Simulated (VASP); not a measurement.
Input of a VASP 6.6.1 run:

The input POSCAR:

```
Si8HO16
1.0
    0.0000000000      5.0813926894      7.0944098913
    5.0813926894      0.0000000000      7.0944098913
    5.0813926894      5.0813926894      0.0000000000
Si O H
8 16 1
Direct
    0.2623848206      0.2400887450      0.4629467720
    0.7606119023      0.7376352899      0.9690216803
    0.0911165836      0.6566333358      0.1355847664
    0.5719987727      0.1648042251      0.6473493664
    0.4231830768      0.8315752508      0.3755334090
    0.9192577196      0.3342527005      0.8686005781
    0.0127017209     -0.0064301150      0.2784294609
    0.4978811645      0.5043310015      0.7957996411
    0.1265140997      0.2125471148      0.6946718045
    0.6212139568      0.7106641019      0.1967296102
    0.4724503924      0.3630050599      0.7321839822
    0.9720743117      0.8570606139      0.2382481403
    0.4574479814      0.2204962353      0.4796896671
    0.9488218011      0.7257996838      0.9858056959
    0.2227267682      0.8603312701      0.3598178283
    0.7326966996      0.3495510889      0.8411228809
   -0.0281551973      0.1952358953      0.1001667953
    0.4754389729      0.6956392471      0.6042885467
    0.3609668326      0.0598631873      0.3459769772
    0.8556395062      0.5607948866      0.8486621984
    0.3203346038      0.5958957393      0.9992305390
    0.8245491977      0.0955356004      0.5040091583
    0.1113846014      0.4651378637      0.3257435316
    0.6112925723      0.9651207764      0.8278660708
   -0.1130164490      0.1040087626      0.5829917291
```

Contents of INCAR.step1:

```
SYSTEM = Si8HO16
PREC     = Accurate       ! precision mode
ENCUT    = 580            ! plane-wave cutoff, eV
ISMEAR   = -1             ! smearing method
SIGMA    = 0.01           ! smearing width, eV
LREAL    = .False.        ! projectors in reciprocal space
LASPH    = .True.         ! aspherical terms in the spheres
NELM     = 120            ! most SCF steps
NELECT   = 128.0        
NBANDS   = 82             ! bands
GGA      = PE             ! functional
ALGO     = Normal         ! electronic algorithm
EDIFF    = 1E-5           ! SCF threshold, eV
LWAVE    = .True.         ! write WAVECAR
LCHARG   = .False.        ! write CHGCAR
GGA_COMPAT= .False.
```

Contents of INCAR.step2:

```
SYSTEM = Si8HO16
PREC     = Accurate       ! precision mode
ENCUT    = 580            ! plane-wave cutoff, eV
EDIFF    = 1E-6           ! SCF threshold, eV
ISMEAR   = -1             ! smearing method
SIGMA    = 0.01           ! smearing width, eV
LREAL    = .False.        ! projectors in reciprocal space
LASPH    = .True.         ! aspherical terms in the spheres
NELM     = 120            ! most SCF steps
ALGO     = Normal         ! electronic algorithm
ISIF     = 2              ! what is computed and relaxed
LWAVE    = .False.        ! write WAVECAR
LCHARG   = .False.        ! write CHGCAR
METAGGA  = R2SCAN         ! meta-GGA
LMIXTAU  = .True.       
NELECT   = 128.0        
NBANDS   = 82             ! bands
ISTART   = 1            
GGA_COMPAT= .False.
```

The input KPOINTS:

```
Automatic mesh
0
Gamma
  1 1 1
  0.25 0.25 0.25
```

Potentials or basis: VASP PAW PBE potentials, release 64 (Si, O, H).

Launch:

```console
$ cat potpaw_PBE.64/Si/POTCAR potpaw_PBE.64/O/POTCAR potpaw_PBE.64/H/POTCAR > POTCAR
$ cp INCAR.step1 INCAR
$ mpirun -np 1 vasp_std > vasp.out
$ cp INCAR.step2 INCAR
$ mpirun -np 1 vasp_std > vasp.out
```

Task: Estimate the largest force.

Result: 0.329 eV/Å.

Forces in eV/Å, atoms in the order of the input:
```
Si  -0.051 -0.031  0.023
Si  -0.036 -0.057  0.011
Si   0.066 -0.019 -0.014
Si  -0.009 -0.038 -0.002
Si  -0.018  0.015 -0.024
Si  -0.020  0.046 -0.008
Si   0.053  0.005 -0.040
Si  -0.002  0.002  0.004
O    0.122 -0.189  0.178
O    0.144 -0.160  0.207
O   -0.135  0.162  0.157
O   -0.145  0.149  0.255
O    0.180  0.132 -0.242
O    0.104  0.125 -0.219
O    0.076 -0.133  0.188
O    0.167 -0.086  0.182
O   -0.178 -0.072 -0.185
O   -0.142 -0.094 -0.188
O    0.133  0.156 -0.198
O    0.117  0.157 -0.190
O   -0.133 -0.177 -0.180
O    0.046  0.080 -0.001
O   -0.129  0.122  0.208
O   -0.094  0.092  0.212
H   -0.115 -0.186 -0.134
```

Caveat: the cell carries a net charge on a neutralising background, which shifts energy and pressure; the PAW data sets were made with another functional, which shifts forces and pressure a little.

The r2SCAN single point behind this (25 atoms in its input) took 17 min (wall time) on one MPI rank of Intel Xeon 8481C. The host was shared with other jobs, which can slow a run.
